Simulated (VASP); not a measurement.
# Ag (Fm-3m) in VASP: single point with PBEsol+D4

Aim: the single point of Ag with PBEsol+D4.

Everything below comes from runs of VASP 6.6.1. Logs are shortened: lines on timing, memory, paths and dates and some standing lists are left out, and cuts for length are marked.

## Step 1: The cell of the first run

It takes space group Fm-3m (No. 225, cubic). The conventional cell has a = 4.022 Å, b = 4.022 Å, c = 4.022 Å, α = 90.00°, β = 90.00°, γ = 90.00°. Ag (site symmetry m-3m) has 12 Ag at 2.84 Å within 3.7 Å.

## Step 2: Single point, PBEsol+D4

INCAR

```
SYSTEM = Ag
PREC = Accurate
ENCUT = 500
EDIFF = 1E-6
ISMEAR = 0
SIGMA = 0.1
LREAL = .FALSE.
LASPH = .TRUE.
NELM = 120
ALGO = Normal
ISIF = 2
LWAVE = .FALSE.
LCHARG = .FALSE.
GGA = PS
IVDW = 13
NBANDS = 12
GGA_COMPAT = .FALSE.
```

KPOINTS

```
regular mesh
0
G
  18 18 18
  0 0 0
```

POSCAR

```
Ag
1.0
    0.0000000000      2.0108724181      2.0108724181
    2.0108724181      0.0000000000      2.0108724181
    2.0108724181      2.0108724181      0.0000000000
Ag
1
Direct
    0.0000000000      0.0000000000      0.0000000000
```

Potentials or basis: VASP PAW PBE potentials, release 64 (Ag).

Started as:

```sh
$ cat potpaw_PBE.64/Ag/POTCAR > POTCAR
$ mpirun -np 1 vasp_std > vasp.out
```

OUTCAR:

```text
SYSTEM = Ag
   PREC = Accurate
   ENCUT = 500
   EDIFF = 1E-6
   ISMEAR = 0
   LREAL = .FALSE.
   LASPH = .TRUE.
   NELM = 120
   ISIF = 2
   GGA = PS
   IVDW = 13

 ion  position               nearest neighbor table
   1  0.000  0.000  0.000-

  LATTYP: Found a face centered cubic cell.
 ALAT       =     4.0217448362

  Lattice vectors:

 A1 = (   0.0000000000,   2.0108724181,   2.0108724181)
 A2 = (   2.0108724181,   0.0000000000,   2.0108724181)
 A3 = (   2.0108724181,   2.0108724181,   0.0000000000)

Analysis of symmetry for initial positions (statically):
=====================================================================
 Subroutine PRICEL returns:
 Original cell was already a primitive cell.

 Routine SETGRP: Setting up the symmetry group for a
 face centered cubic supercell.

 Subroutine GETGRP returns: Found 48 space group operations
 (whereof 48 operations were pure point group operations)
 out of a pool of 48 trial point group operations.

The static configuration has the point symmetry O_h .

Analysis of symmetry for dynamics (positions and initial velocities):
=====================================================================
 Subroutine PRICEL returns:
 Original cell was already a primitive cell.

 Routine SETGRP: Setting up the symmetry group for a
 face centered cubic supercell.

 Subroutine GETGRP returns: Found 48 space group operations
 (whereof 48 operations were pure point group operations)
 out of a pool of 48 trial point group operations.

The dynamic configuration has the point symmetry O_h .

 Subroutine INISYM returns: Found 48 space group operations
 (whereof 48 operations are pure point group operations),
 and found     1 'primitive' translations

----------------------------------------------------------------------------------------

                                     Primitive cell

  volume of cell :      16.2624

  direct lattice vectors                    reciprocal lattice vectors
     0.000000000  2.010872418  2.010872418    -0.248648296  0.248648296  0.248648296
     2.010872418  0.000000000  2.010872418     0.248648296 -0.248648296  0.248648296
     2.010872418  2.010872418  0.000000000     0.248648296  0.248648296 -0.248648296

  length of vectors
     2.843803046  2.843803046  2.843803046     0.430671482  0.430671482  0.430671482

  position of ions in fractional coordinates (direct lattice)
     0.000000000  0.000000000  0.000000000

  ion indices of the primitive-cell ions
   primitive index   ion index
                 1           1

----------------------------------------------------------------------------------------

 KPOINTS: regular mesh

Automatic generation of k-mesh.
 Grid dimensions read from file:
 generate k-points for:   18   18   18

 Generating k-lattice:

  Cartesian coordinates                     Fractional coordinates (reciprocal lattice)
    -0.013813794  0.013813794  0.013813794     0.055555556  0.000000000  0.000000000
     0.013813794 -0.013813794  0.013813794     0.000000000  0.055555556  0.000000000
     0.013813794  0.013813794 -0.013813794     0.000000000  0.000000000  0.055555556

  Length of vectors
     0.023926193  0.023926193  0.023926193

  Shift w.r.t. Gamma in fractional coordinates (k-lattice)
     0.000000000  0.000000000  0.000000000

 Subroutine IBZKPT returns following result:
 ===========================================

 Found    195 irreducible k-points:

 Following reciprocal coordinates:
            Coordinates               Weight
  0.000000  0.000000  0.000000      1.000000
  0.055556  0.000000  0.000000      8.000000
  0.111111  0.000000  0.000000      8.000000
  0.166667  0.000000  0.000000      8.000000
  0.222222  0.000000  0.000000      8.000000
  0.277778  0.000000  0.000000      8.000000
[... 16 lines left out ...]
 -0.277778  0.055556  0.000000     24.000000
 -0.222222  0.055556  0.000000     24.000000
 [... further k-points ...]
   k-points           NKPTS =    195   k-points in BZ     NKDIM =    195   number of bands    NBANDS=     12
   number of dos      NEDOS =    301   number of ions     NIONS =      1
   total plane-waves  NPLWV =  13824
   dimension x,y,z NGX =    24 NGY =   24 NGZ =   24
   dimension x,y,z NGXF=    48 NGYF=   48 NGZF=   48
   ions per type =               1
   NGX,Y,Z   is equivalent  to a cutoff of  14.03, 14.03, 14.03 a.u.
   NGXF,Y,Z  is equivalent  to a cutoff of  28.06, 28.06, 28.06 a.u.
 SYSTEM =  Ag
   PREC   = accura    normal or accurate (medium, high low for compatibility)
   ISTART =      0    job   : 0-new  1-cont  2-samecut
   ICHARG =      2    charge: 1-file 2-atom 10-const
   ISPIN  =      1    spin polarized calculation?
   LNONCOLLINEAR =      F non collinear calculations
   LSORBIT =      F    spin-orbit coupling
   LASPH  =      T    aspherical Exc in radial PAW
   ENCUT  =  500.0 eV  36.75 Ry    6.06 a.u.   5.18  5.18  5.18*2*pi/ulx,y,z
   NELM   =    120;   NELMIN=  2; NELMDL= -5     # of ELM steps
   EDIFF  = 0.1E-05   stopping-criterion for ELM
   LREAL  =      F    real-space projection
   EDIFFG = 0.1E-04   stopping-criterion for IOM
   NSW    =      0    number of steps for IOM
   IBRION =     -1    ionic relax: 0-MD 1-quasi-New 2-CG
   NFREE  =      0    steps in history (QN), initial steepest desc. (CG)
   ISIF   =      2    stress and relaxation
   ISYM   =      2    0-nonsym 1-usesym 2-fastsym
   POTIM  = 0.5000    time-step for ionic-motion
   TEBEG  =    0.0;   TEEND  =   0.0 temperature during run
   PSTRESS=    0.0 pullay stress
   NELECT =      11.0000    total number of electrons
   NUPDOWN=      -1.0000    fix difference up-down
   EMIN   =  10.00;   EMAX   =-10.00  energy-range for DOS
   EFERMI =   0.00;   METHOD = LEGACY
   ISMEAR =     0;   SIGMA  =   0.10  broadening in eV -4-tet -1-fermi 0-gaus
   EFERMI_NEDOS =   21; number of points for ismear=-14 and -15
   IALGO  =     38    algorithm
   IMIX   =      4    mixing-type and parameters
     AMIX     =   0.40;   BMIX     =  1.00
     AMIX_MAG =   1.60;   BMIX_MAG =  1.00
  volume/ion in A,a.u.               =      16.26       109.74
  Fermi-wavevector in a.u.,A,eV,Ry     =   1.437070  2.715668 28.098340  2.065170
  Thomas-Fermi vector in A             =   2.556188
   LORBIT       =      0    0 simple, 1 ext, 2 COOP (PROOUT), +10 PAW based schemes
   GGA     = PS    functional components
   LHFCALC =     F    Hartree Fock is set to
   AEXX    =    0.0000 exact exchange contribution
   IVDW    =    13    specifies the selected vdW correction
   LEPSILON=     F    determine dielectric tensor
   LRPA    =     F    only Hartree local field effects (RPA)
 non-spin polarized calculation
 Gauss-broadening in eV      SIGMA  =   0.10
  energy-cutoff  :      500.00
  volume of cell :       16.26
 maximum number of plane-waves:       424
 NGX is ok and might be reduce to    24

 number of electron      11.0000002 magnetization

 Free energy of the ion-electron system (eV)
  ---------------------------------------------------
  ext. energy  EPLUGINS =         0.00000000
  ---------------------------------------------------
  free energy    TOTEN  =        -3.30864629 eV

  energy without entropy =       -3.30768475  energy(sigma->0) =       -3.30816552

 E-fermi :   8.8666     XC(G=0): -12.6965

 val. band max:        8.8251260266   @ k =   0.5000   0.2778   0.1111
 cond. band min:       9.0235031784   @ k =   0.5000   0.3333   0.1111
 fundamental gap:      0.1983771518
 Fermi energy:         8.8665718147

 k-point     1 :       0.0000    0.0000    0.0000
  band No.  band energies     occupation
      1       0.7190      2.00000
      2       3.9596      2.00000
      3       3.9596      2.00000
      4       3.9596      2.00000
      5       5.0978      2.00000
      6       5.0978      2.00000
      7      24.9865      0.00000
      8      28.8400      0.00000
      9      28.8400      0.00000
     10      28.8400      0.00000
     11      33.7824      0.00000
     12      35.2359      0.00000

 k-point     2 :       0.0556    0.0000    0.0000
  band No.  band energies     occupation
      1       0.8197      2.00000
      2       3.9341      2.00000
      3       3.9889      2.00000
      4       3.9889      2.00000
      5       5.0859      2.00000
      6       5.0859      2.00000
      7      25.0266      0.00000
      8      28.0005      0.00000
      9      28.8972      0.00000
     10      28.8972      0.00000
     11      34.0073      0.00000
     12      35.0884      0.00000

 k-point     3 :       0.1111    0.0000    0.0000
  band No.  band energies     occupation
      1       1.1106      2.00000
      2       3.8736      2.00000
      3       4.0653      2.00000
      4       4.0653      2.00000
      5       5.0624      2.00000
      6       5.0624      2.00000
      7      24.8935      0.00000
      8      26.5186      0.00000
      9      29.0446      0.00000
     10      29.0446      0.00000
     11      33.1609      0.00000
     12      34.6033      0.00000
[... 286 lines left out ...]
 k-point    23 :      -0.2778    0.0556    0.0000
  band No.  band energies     occupation
      1       2.3869      2.00000
      2       4.0999      2.00000
      3       4.1703      2.00000
      4       4.5495      2.00000
      5       5.2484      2.00000
      6       5.7622      2.00000
      7      18.6319      0.00000
      8      25.0284      0.00000
      9      27.4508      0.00000
     10      30.0351      0.00000
     11      31.6207      0.00000
     12      31.9096      0.00000

 k-point    24 :      -0.2222    0.0556    0.0000
  band No.  band energies     occupation
      1       2.2083      2.00000
      2       3.9339      2.00000
      3       4.2262      2.00000
      4       4.2329      2.00000
      5       5.0398      2.00000
      6       5.4337      2.00000
      7      20.8049      0.00000
      8      25.3627      0.00000
      9      27.9939      0.00000
     10      30.7142      0.00000
     11      31.0827      0.00000
     12      32.1908      0.00000

 [... further k-points ...]

------------------------ aborting loop because EDIFF is reached ----------------------------------------

  DFT-D4 for vdW energy calculation

  Edisp (eV):   -0.34581

  FORCE on cell =-STRESS in cart. coord.  units (eV):
  Direction    XX          YY          ZZ          XY          YZ          ZX
  --------------------------------------------------------------------------------------
  -------------------------------------------------------------------------------------
  Total      -0.02644    -0.02644    -0.02644     0.00000     0.00000     0.00000
  in kB      -2.60508    -2.60508    -2.60508     0.00000     0.00000     0.00000
  external pressure =       -2.61 kB  Pullay stress =        0.00 kB

 VOLUME and BASIS-vectors are now :
 -----------------------------------------------------------------------------
  energy-cutoff  :      500.00
  volume of cell :       16.26
      direct lattice vectors                 reciprocal lattice vectors
     0.000000000  2.010872418  2.010872418    -0.248648296  0.248648296  0.248648296
     2.010872418  0.000000000  2.010872418     0.248648296 -0.248648296  0.248648296
     2.010872418  2.010872418  0.000000000     0.248648296  0.248648296 -0.248648296

 POSITION                                       TOTAL-FORCE (eV/Angst)
 -----------------------------------------------------------------------------------
      0.00000      0.00000      0.00000         0.000000     -0.000000     -0.000000
 -----------------------------------------------------------------------------------
    total drift:                               -0.000000      0.000000     -0.000000

  FREE ENERGIE OF THE ION-ELECTRON SYSTEM (eV)
  ---------------------------------------------------
  free  energy   TOTEN  =        -3.6544514193 eV

  energy  without entropy=       -3.6534898789  energy(sigma->0) =       -3.65397065
```

It used 16 s of CPU time on 1 thread of Intel(R) Xeon(R) Processor (Emerald Rapids), with other jobs on the host.

Results:

```yaml
Free_energy: -3.6545 eV
Pressure: -0.3 GPa
Band_gap_on_the_k_mesh: zero (an odd number of electrons rules out a gap without spin polarisation)
Dispersion_energy_per_atom: -0.346 eV
```

Caveat: the PAW data sets were made with another functional, which shifts forces and pressure a little.

The gap in the log of VASP goes by the Fermi energy; the results here count the filled bands.